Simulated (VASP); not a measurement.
# ScAlN2 (R-3m) in VASP: G0W0 quasiparticle levels with HSE06

Aim: the G0W0 quasiparticle levels of ScAlN2 with HSE06.

Everything below comes from runs of VASP 6.6.1. Logs are shortened: lines on timing, memory, paths and dates and some standing lists are left out, and cuts for length are marked.

### 1 The cell of the first run

It takes space group R-3m (No. 166, trigonal). Conventional cell: a = 3.037 Å, b = 3.037 Å, c = 14.746 Å, α = 90.00°, β = 90.00°, γ = 120.00°. Within 2.9 Å of Sc (site symmetry -3m) lie 6 N at 2.20 Å. Al (site symmetry -3m) has 6 N at 2.09 Å within 2.8 Å. Within 2.9 Å of N (site symmetry 3m) lie 3 Al at 2.09 Å and 3 Sc at 2.20 Å and 3 N at 2.86 Å.

### 2 G0W0 quasiparticle levels, HSE06

POSCAR reads:

```
ScAlN2
1.0
    1.5184655389      0.8766864876      4.9153867985
   -1.5184655389      0.8766864876      4.9153867985
    0.0000000000     -1.7533729753      4.9153867985
Sc Al N
1 1 2
Direct
    1.0000000000      0.0000000000      0.0000000000
    0.5000000000      0.5000000000      0.5000000000
    0.2433103314      0.2433103314      0.2433103314
    0.7566896686      0.7566896686      0.7566896686
```

INCAR.step1 reads:

```
SYSTEM = ScAlN2
  ALGO = Normal
  EDIFF = 1E-5
  ENCUT = 500
  GGA = PE
  ISIF = 2
  ISMEAR = 0
  LASPH = .True.
  LCHARG = .False.
  LREAL = .False.
  LWAVE = .True.
  NELM = 100
  PREC = Accurate
  SIGMA = 0.02
```

INCAR.step2 reads:

```
SYSTEM = ScAlN2
  ALGO = Normal
  EDIFF = 1E-8
  ENCUT = 500
  GGA = PE
  HFSCREEN = 0.2
  ISMEAR = 0
  ISTART = 1
  LASPH = .True.
  LCHARG = .False.
  LHFCALC = .True.
  LREAL = .False.
  LWAVE = .True.
  NELM = 100
  PREC = Accurate
  PRECFOCK = Normal
  SIGMA = 0.01
```

INCAR.step3 reads:

```
SYSTEM = ScAlN2
  ALGO = Exact
  EDIFF = 1E-8
  ENCUT = 500
  GGA = PE
  HFSCREEN = 0.2
  ISMEAR = 0
  ISTART = 1
  LASPH = .True.
  LCHARG = .False.
  LHFCALC = .True.
  LOPTICS = .True.
  LREAL = .False.
  LWAVE = .True.
  NBANDS = 64
  NELM = 1
  PREC = Accurate
  PRECFOCK = Normal
  SIGMA = 0.01
```

INCAR.step4 reads:

```
SYSTEM = ScAlN2
  ALGO = EVGW0
  EDIFF = 1E-8
  ENCUT = 500
  ENCUTGW = 150.0
  GGA = PE
  HFSCREEN = 0.2
  ISMEAR = 0
  ISTART = 1
  LASPH = .True.
  LCHARG = .False.
  LHFCALC = .True.
  LREAL = .False.
  LWAVE = .False.
  NBANDS = 64
  NBANDSGW = 20
  NELMGW = 1
  NOMEGA = 48
  PREC = Accurate
  PRECFOCK = Fast
  SIGMA = 0.01
```

KPOINTS reads:

```
k-points
0
Gamma
  4 4 4
  0 0 0
```

Potentials or basis: VASP PAW PBE potentials, release 64 (Sc_sv_GW, Al_GW, N_GW).

The run is started by

```console
> cat potpaw_PBE.64/Sc_sv_GW/POTCAR potpaw_PBE.64/Al_GW/POTCAR potpaw_PBE.64/N_GW/POTCAR > POTCAR
> cp INCAR.step1 INCAR
> mpirun -np 1 vasp_std > vasp.out
> cp INCAR.step2 INCAR
> mpirun -np 1 vasp_std > vasp.out
> cp INCAR.step3 INCAR
> mpirun -np 1 vasp_std > vasp.out
> cp INCAR.step4 INCAR
> mpirun -np 1 vasp_std > vasp.out
```

OUTCAR:

```text
SYSTEM = ScAlN2
   EDIFF = 1E-8
   ENCUT = 500
   ENCUTGW = 150.0
   GGA = PE
   HFSCREEN = 0.2
   ISMEAR = 0
   ISTART = 1
   LASPH = .True.
   LHFCALC = .True.
   LREAL = .False.
   NELMGW = 1
   PREC = Accurate
   PRECFOCK = Fast

 ion  position               nearest neighbor table
   1  0.000  0.000  0.000-   4 2.20   4 2.20   3 2.20   3 2.20   4 2.20   3 2.20
   2  0.500  0.500  0.500-   3 2.09   3 2.09   4 2.09   4 2.09   3 2.09   4 2.09
   3  0.243  0.243  0.243-   2 2.09   2 2.09   2 2.09   1 2.20   1 2.20   1 2.20
   4  0.757  0.757  0.757-   2 2.09   2 2.09   2 2.09   1 2.20   1 2.20   1 2.20

  LATTYP: Found a trigonal (rhomboedric) cell.
 ALAT       =     5.2187492917
 COS(alpha) =     0.8306804879

  Lattice vectors:

 A1 = (   1.5184655389,   0.8766864876,   4.9153867985)
 A2 = (  -1.5184655389,   0.8766864876,   4.9153867985)
 A3 = (   0.0000000000,  -1.7533729753,   4.9153867985)

Analysis of symmetry for initial positions (statically):
=====================================================================
 Subroutine PRICEL returns:
 Original cell was already a primitive cell.

 Routine SETGRP: Setting up the symmetry group for a
 trigonal (rhombohedral) supercell.

 Subroutine GETGRP returns: Found 12 space group operations
 (whereof 12 operations were pure point group operations)
 out of a pool of 12 trial point group operations.

The static configuration has the point symmetry D_3d.

Analysis of symmetry for dynamics (positions and initial velocities):
=====================================================================
 Subroutine PRICEL returns:
 Original cell was already a primitive cell.

 Routine SETGRP: Setting up the symmetry group for a
 trigonal (rhombohedral) supercell.

 Subroutine GETGRP returns: Found 12 space group operations
 (whereof 12 operations were pure point group operations)
 out of a pool of 12 trial point group operations.

The dynamic configuration has the point symmetry D_3d.

 Subroutine INISYM returns: Found 12 space group operations
 (whereof 12 operations are pure point group operations),
 and found     1 'primitive' translations

----------------------------------------------------------------------------------------

                                     Primitive cell

  volume of cell :      39.2607

  direct lattice vectors                    reciprocal lattice vectors
     1.518465539  0.876686488  4.915386799     0.329279781  0.190109770  0.067814263
    -1.518465539  0.876686488  4.915386799    -0.329279781  0.190109770  0.067814263
     0.000000000 -1.753372975  4.915386799     0.000000000 -0.380219540  0.067814263

  length of vectors
     5.218749292  5.218749292  5.218749292     0.386219721  0.386219721  0.386219721

  position of ions in fractional coordinates (direct lattice)
     0.000000000  0.000000000  0.000000000
     0.500000000  0.500000000  0.500000000
     0.243310331  0.243310331  0.243310331
     0.756689669  0.756689669  0.756689669

  ion indices of the primitive-cell ions
   primitive index   ion index
                 1           1
                 2           2
                 3           3
                 4           4

----------------------------------------------------------------------------------------

 KPOINTS: k-points

Automatic generation of k-mesh.
 Grid dimensions read from file:
 generate k-points for:    4    4    4

 Generating k-lattice:

  Cartesian coordinates                     Fractional coordinates (reciprocal lattice)
     0.082319945  0.047527443  0.016953566     0.250000000  0.000000000  0.000000000
    -0.082319945  0.047527443  0.016953566     0.000000000  0.250000000  0.000000000
     0.000000000 -0.095054885  0.016953566     0.000000000  0.000000000  0.250000000

  Length of vectors
     0.096554930  0.096554930  0.096554930

  Shift w.r.t. Gamma in fractional coordinates (k-lattice)
     0.000000000  0.000000000  0.000000000

 Subroutine IBZKPT returns following result:
 ===========================================

 Found     13 irreducible k-points:

 Following reciprocal coordinates:
            Coordinates               Weight
  0.000000  0.000000  0.000000      1.000000
  0.250000  0.000000  0.000000      6.000000
  0.500000  0.000000  0.000000      3.000000
  0.250000  0.250000  0.000000      6.000000
  0.500000  0.250000  0.000000     12.000000
 -0.250000  0.250000  0.000000      6.000000
  0.500000  0.500000  0.000000      3.000000
  0.250000  0.250000  0.250000      2.000000
  0.500000  0.250000  0.250000      6.000000
 -0.250000  0.250000  0.250000      6.000000
  0.500000  0.500000  0.250000      6.000000
 -0.250000  0.500000  0.250000      6.000000
  0.500000  0.500000  0.500000      1.000000
   k-points           NKPTS =     13   k-points in BZ     NKDIM =     64   number of bands    NBANDS=     64
   number of dos      NEDOS =    301   number of ions     NIONS =      4
   total plane-waves  NPLWV =  64000
   dimension x,y,z NGX =    40 NGY =   40 NGZ =   40
   dimension x,y,z NGXF=    80 NGYF=   80 NGZF=   80
   ions per type =               1   1   2
   NGX,Y,Z   is equivalent  to a cutoff of  12.74, 12.74, 12.74 a.u.
   NGXF,Y,Z  is equivalent  to a cutoff of  25.48, 25.48, 25.48 a.u.
 SYSTEM =  ScAlN2
   PREC   = accura    normal or accurate (medium, high low for compatibility)
   ISTART =      1    job   : 0-new  1-cont  2-samecut
   ICHARG =      0    charge: 1-file 2-atom 10-const
   ISPIN  =      1    spin polarized calculation?
   LNONCOLLINEAR =      F non collinear calculations
   LSORBIT =      F    spin-orbit coupling
   LASPH  =      T    aspherical Exc in radial PAW
   ENCUT  =  500.0 eV  36.75 Ry    6.06 a.u.   9.51  9.51  9.51*2*pi/ulx,y,z
   NELM   =     60;   NELMIN=  2; NELMDL=  0     # of ELM steps
   EDIFF  = 0.1E-07   stopping-criterion for ELM
   LREAL  =      F    real-space projection
   EDIFFG = 0.1E-06   stopping-criterion for IOM
   NSW    =      0    number of steps for IOM
   IBRION =     -1    ionic relax: 0-MD 1-quasi-New 2-CG
   NFREE  =      0    steps in history (QN), initial steepest desc. (CG)
   ISIF   =      0    stress and relaxation
   ISYM   =      3    0-nonsym 1-usesym 2-fastsym
   POTIM  = 0.5000    time-step for ionic-motion
   TEBEG  =    0.0;   TEEND  =   0.0 temperature during run
   PSTRESS=    0.0 pullay stress
   NELECT =      24.0000    total number of electrons
   NUPDOWN=      -1.0000    fix difference up-down
   EMIN   =  10.00;   EMAX   =-10.00  energy-range for DOS
   EFERMI =   0.00;   METHOD = LEGACY
   ISMEAR =     0;   SIGMA  =   0.01  broadening in eV -4-tet -1-fermi 0-gaus
   EFERMI_NEDOS =   21; number of points for ismear=-14 and -15
   IALGO  =     38    algorithm
   IMIX   =      1    mixing-type and parameters
     AMIX     =   0.40;   BMIX     =  1.00
     AMIX_MAG =   1.60;   BMIX_MAG =  1.00
  volume/ion in A,a.u.               =       9.82        66.24
  Fermi-wavevector in a.u.,A,eV,Ry     =   1.389395  2.625577 26.264951  1.930419
  Thomas-Fermi vector in A             =   2.513430
   LORBIT       =      0    0 simple, 1 ext, 2 COOP (PROOUT), +10 PAW based schemes
   GGA     = PE    functional components
   LHFCALC =     T    Hartree Fock is set to
   PRECFOCK=fast      Normal, Fast or Accurate (Low or Medium for compatibility)
   ENCUT4O =  -1.0   cutoff for four orbital integrals eV
   NKREDX  =     1    reduce k-point grid by
   NKREDY  =     1    reduce k-point grid by
   NKREDZ  =     1    reduce k-point grid by
   AEXX    =    1.0000 exact exchange contribution
   HFSCREEN=    0.0000 screening length (either q_TF or 0.3 A-1)
   HFSCREENC=   0.2000 screening length for correlation (either q_TF or 0.3 A-1)
   ENCUTFOCK=  -1.0 apply spherical cutoff to Coloumb kernel
   IVDW    =     0    specifies the selected vdW correction
   LEPSILON=     F    determine dielectric tensor
   LRPA    =     F    only Hartree local field effects (RPA)
   LRPAFORCE           =     F    calculate RPA forces
   ENCUTGW             = 150.0    cutoff for response function in eV
   ENCUTGWSOFT         = 120.0    soft cutoff for Coulomb kernel in GW response function in eV
   ENCUTLF             =  -1.0    cutoff for local field effects
   NELMGW              =     1    number of iterations in solving QP/BSE equation
   NELMHF              =     1    number of iterations in the inner HF iteration
   NKREDLFX            =     1    NKREDLFY  =   1   NKREDLFZ  =   1
 non-spin polarized calculation
 Gauss-broadening in eV      SIGMA  =   0.01
  energy-cutoff  :      500.00
  volume of cell :       39.26
 maximum number of plane-waves:      1019
 NGX is ok and might be reduce to    40
  NGX = 24; NGY = 24; NGZ = 24
 maximum number of plane-waves:       168
 NGX is ok and might be reduce to    24

 QP shifts <psi_nk| G(iteration)W_0 |psi_nk>: iteration 1
 for sc-GW calculations column KS-energies equals QP-energies in previous step
 and V_xc(KS)=  KS-energies - (<T + V_ion + V_H > + <T+V_H+V_ion>^1  + <V_x>^1)

 k-point   1 :       0.0000    0.0000    0.0000
  band No.  KS-energies  QP-energies   sigma(KS)   V_xc(KS)     V^pw_x(r,r')   Z            occupation Imag(sigma)

      1     -44.2537     -43.2829     -25.1986     -26.7036     -38.1757       0.6450       2.0000       1.5315
      2     -21.5261     -21.2632     -23.7358     -24.0968     -31.1220       0.7281       2.0000       0.8236
      3     -21.0116     -20.8135     -24.3395     -24.6087     -31.4438       0.7359       2.0000       0.6549
      4     -21.0116     -20.8135     -24.3395     -24.6087     -31.4438       0.7359       2.0000       0.6549
      5      -9.6719      -9.1070     -16.8075     -17.5843     -24.9944       0.7272       2.0000       1.5237
      6      -6.5636      -6.0054     -18.6126     -19.3512     -26.1770       0.7558       2.0000       1.1881
[... 12 lines left out ...]
     19      14.9380      16.3498     -15.4546     -17.2639     -10.6740       0.7803       0.0000      -0.2760
     20      20.7046      21.3135      -9.4774     -10.2240      -4.5455       0.8154       0.0000      -0.3476

 k-point   2 :       0.2500    0.0000    0.0000
  band No.  KS-energies  QP-energies   sigma(KS)   V_xc(KS)     V^pw_x(r,r')   Z            occupation Imag(sigma)

      1     -44.1982     -43.2158     -25.2379     -26.7484     -38.2102       0.6503       2.0000       1.5361
      2     -21.4358     -21.1890     -23.8718     -24.2100     -31.1929       0.7296       2.0000       0.7732
      3     -21.4058     -21.1782     -23.9124     -24.2235     -31.1874       0.7315       2.0000       0.7660
      4     -21.0944     -20.8936     -24.2664     -24.5401     -31.3979       0.7336       2.0000       0.6693
      5      -8.6497      -8.1089     -17.2727     -18.0072     -25.1997       0.7362       2.0000       1.4040
      6      -6.5658      -5.9867     -18.5409     -19.3084     -26.1759       0.7546       2.0000       1.2083
[... 12 lines left out ...]
     19      17.9559      18.7499     -12.3891     -13.3856      -7.5050       0.7968       0.0000      -0.3296
     20      19.7544      20.5892     -12.2074     -13.2654      -7.0604       0.7891       0.0000      -0.3863

 k-point   3 :       0.5000    0.0000    0.0000
  band No.  KS-energies  QP-energies   sigma(KS)   V_xc(KS)     V^pw_x(r,r')   Z            occupation Imag(sigma)

      1     -44.1421     -43.1427     -25.2773     -26.7944     -38.2458       0.6587       2.0000       1.5405
      2     -21.8125     -21.5321     -23.5117     -23.8984     -30.9953       0.7249       2.0000       0.8560
      3     -21.3017     -21.0982     -24.0509     -24.3277     -31.2392       0.7352       2.0000       0.7294
      4     -21.1755     -20.9713     -24.1946     -24.4739     -31.3523       0.7313       2.0000       0.6824
      5      -7.4846      -6.9001     -17.9177     -18.7035     -25.7802       0.7437       2.0000       1.3145
      6      -6.3262      -5.7632     -18.6382     -19.3801     -26.1720       0.7589       2.0000       1.1775
[... 12 lines left out ...]
     19      18.7226      19.4466     -11.1353     -12.0301      -6.4616       0.8091       0.0000      -0.3056
     20      19.7340      20.5485     -12.0015     -13.0351      -6.5832       0.7881       0.0000      -0.4385
[... 193 lines left out ...]
 k-point  12 :      -0.2500    0.5000    0.2500
  band No.  KS-energies  QP-energies   sigma(KS)   V_xc(KS)     V^pw_x(r,r')   Z            occupation Imag(sigma)

      1     -44.1421     -43.1429     -25.2774     -26.7943     -38.2458       0.6587       2.0000       1.5403
      2     -21.6574     -21.3961     -23.6740     -24.0323     -31.0772       0.7293       2.0000       0.8142
      3     -21.3474     -21.1189     -23.9934     -24.3064     -31.2470       0.7300       2.0000       0.7350
      4     -21.3006     -21.0994     -24.0550     -24.3288     -31.2410       0.7352       2.0000       0.7272
      5      -7.3350      -6.7681     -17.9902     -18.7491     -25.7507       0.7470       2.0000       1.2897
      6      -6.4588      -5.8787     -18.6241     -19.3915     -26.2566       0.7559       2.0000       1.1968
[... 12 lines left out ...]
     19      19.3298      20.1262     -12.3885     -13.3973      -7.0345       0.7895       0.0000      -0.4468
     20      20.2715      21.1378     -13.1325     -14.2456      -7.7060       0.7783       0.0000      -0.4794

 k-point  13 :       0.5000    0.5000    0.5000
  band No.  KS-energies  QP-energies   sigma(KS)   V_xc(KS)     V^pw_x(r,r')   Z            occupation Imag(sigma)

      1     -44.2535     -43.2804     -25.1985     -26.7039     -38.1759       0.6464       2.0000       1.5303
      2     -21.5445     -21.2760     -23.6849     -24.0546     -31.0942       0.7262       2.0000       0.8330
      3     -21.0118     -20.8145     -24.3395     -24.6084     -31.4435       0.7338       2.0000       0.6547
      4     -21.0118     -20.8145     -24.3395     -24.6084     -31.4435       0.7338       2.0000       0.6547
      5      -8.7950      -8.2839     -17.3344     -18.0235     -25.1336       0.7418       2.0000       1.4027
      6      -7.8517      -7.2758     -17.7000     -18.4765     -25.6353       0.7417       2.0000       1.3331
[... 12 lines left out ...]
     19      16.1271      16.8702     -12.1145     -13.0439      -7.4840       0.7995       0.0000      -0.2811
     20      20.4325      21.0570     -11.0060     -11.7831      -6.0214       0.8036       0.0000      -0.3669
```

Wall time 3.9 h (1 thread of Intel Xeon 6975P-C (Granite Rapids), shared host); peak memory 0.85 GiB.

Results:

```
Quasiparticle gap                                   : 2.32 eV
Least direct quasiparticle gap                      : 4.49 eV
Band gap of the starting levels on the mesh         : 1.92 eV
Least direct gap of the starting levels on the mesh : 3.97 eV
```

Caveat: the k points lie up to 0.61 Å⁻¹ apart; bands, screening cutoff and mesh are small and nothing is extrapolated, so the quasiparticle values aren't converged.
